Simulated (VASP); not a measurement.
Here is a VASP 6.6.1 calculation.

INCAR

```
SYSTEM = CuSi16
PREC = Accurate ; ENCUT = 520
EDIFF = 1E-6 ; ISMEAR = 0
SIGMA = 0.02 ; LREAL = Auto
LASPH = .True. ; NELM = 100
ALGO = Normal ; ISIF = 2
LWAVE = .False. ; LCHARG = .True.
GGA = PE ; LELF = .True.
LVHAR = .True. ; NBANDS = 52
NELECT = 74.0
```

File KPOINTS:

```
regular mesh
0
Gamma
  2 2 2
  0 0 0
```

File POSCAR:

```
CuSi16
1.0
    0.0000000000      5.4300000000      5.4300000000
    5.4300000000      0.0000000000      5.4300000000
    5.4300000000      5.4300000000      0.0000000000
Si Cu
16 1
Direct
   -0.0143819790     -0.0139717356      0.0386841562
    0.1248443351      0.1252500241      0.1374732882
    0.0071098748      0.0080381789      0.5118886354
    0.1162126177      0.1152402165      0.6669871740
    0.0013201867      0.4977714038     -0.0023786066
    0.1264547802      0.6121198718      0.1323618392
    0.0024623564      0.4831976815      0.5063254363
    0.1323602684      0.6239687045      0.6256367468
    0.4972369281      0.0021792427     -0.0026552314
    0.6119160141      0.1268099307      0.1323007700
    0.4839115938      0.0027052051      0.5061948501
    0.6238629145      0.1334077915      0.6252446834
    0.4989475655      0.4994758325     -0.0042784716
    0.6289319883      0.6295720497      0.1096388880
    0.5034526612      0.5047897915      0.4807629374
    0.6201684155      0.6198381383      0.6231565122
    0.8490109786      0.8483569725      0.4629670924
```

Potentials or basis: VASP PAW PBE potentials, release 64 (Si, Cu).

Run with:

```sh
$ cat potpaw_PBE.64/Si/POTCAR potpaw_PBE.64/Cu/POTCAR > POTCAR
$ mpirun -np 1 vasp_std > vasp.out
```

Question: Predict the largest force.

Answer: 0.018 eV/Å.

Forces on the atoms (eV/Å):
```
Si  -0.006  0.000  0.004
Si   0.000 -0.004 -0.004
Si   0.001  0.015  0.009
Si   0.001 -0.010 -0.004
Si  -0.001  0.007 -0.001
Si   0.003 -0.005  0.003
Si  -0.007  0.014 -0.002
Si   0.000  0.003  0.003
Si   0.001  0.003 -0.001
Si  -0.001 -0.003  0.004
Si   0.003 -0.004 -0.009
Si   0.006 -0.007 -0.004
Si  -0.002  0.004 -0.002
Si   0.004 -0.003 -0.001
Si  -0.001  0.009  0.003
Si   0.003 -0.008 -0.008
Cu  -0.003 -0.011  0.009
```

Caveat: the k points lie up to 0.50 Å⁻¹ apart; the cell carries a net charge on a neutralising background, which shifts energy and pressure.

Timing: the PBE single point behind this (17 atoms in its input) took 10 min of wall time on one MPI rank of Intel Xeon 8259CL. The host was shared with other jobs, which can slow a run.
